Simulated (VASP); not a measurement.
Set up this calculation in VASP 6.6.1, as the native input.

| Item | Value |
| --- | --- |
| Task | relaxation of the atoms |
| Functional | PBE |
| Potentials or basis | VASP PAW PBE potentials, release 64 (Al, As) |
| Cutoff | 450 eV |
| k mesh | 8 × 8 × 8 |
| Occupations | gaussian, width 0.02 eV |
| Spin | no spin polarisation |
| Dipole correction | no |
| Further INCAR settings | ALGO = Normal; EDIFF = 1e-07; IBRION = 2; EDIFFG = -0.002; NSW = 60 |

The structure of AlAs lies in POSCAR:

```
AlAs
1.0
   -0.0146085578      2.8501746251      2.8773673967
    2.8501746251     -0.0146085578      2.8773673967
    2.8355660673      2.8355660673      0.0000000000
Al As
1 1
Direct
   -0.0007584683     -0.0007584683      0.0007584683
    0.2507584683      0.2507584683      0.2492415317
```

This cell differs from its parent crystal: strained cell.

One way to write it, as run:

INCAR

```
PREC     = Accurate       # precision mode
ENCUT    = 450            # plane-wave cutoff, eV
EDIFF    = 1E-7           # SCF threshold, eV
ISMEAR   = 0              # smearing method
SIGMA    = 0.02           # smearing width, eV
LREAL    = F              # projectors in reciprocal space
LASPH    = T              # aspherical terms in the spheres
NELM     = 120            # most SCF steps
ALGO     = Normal         # electronic algorithm
ISIF     = 2              # what is computed and relaxed
LWAVE    = F              # write WAVECAR
LCHARG   = F              # write CHGCAR
GGA      = PE             # functional
IBRION   = 2              # ionic algorithm
NSW      = 60             # ionic steps
EDIFFG   = -0.002         # ionic threshold
GGA_COMPAT= F            
NELMIN   = 4
```

KPOINTS

```
regular mesh
0
Gamma
  8 8 8
```

Potentials or basis: VASP PAW PBE potentials, release 64 (Al, As).

Launch:

```sh
$ cat potpaw_PBE.64/Al/POTCAR potpaw_PBE.64/As/POTCAR > POTCAR
$ mpirun -np 1 vasp_std > vasp.out
```

Results of the run:

```json
{
 "Energy gained by relaxing": "0.0 meV/atom",
 "Ionic steps": "2",
 "Pressure after relaxing": "0.5 GPa",
 "Band gap on the k mesh": "1.41 eV (least direct gap 1.76 eV)"
}
```

Caveat: the cell differs from its parent crystal (strained cell).

Wall time 30 s on 1 thread of Oxide Virtual Turin-like Processor, on a shared host, peak memory 0.14 GiB.
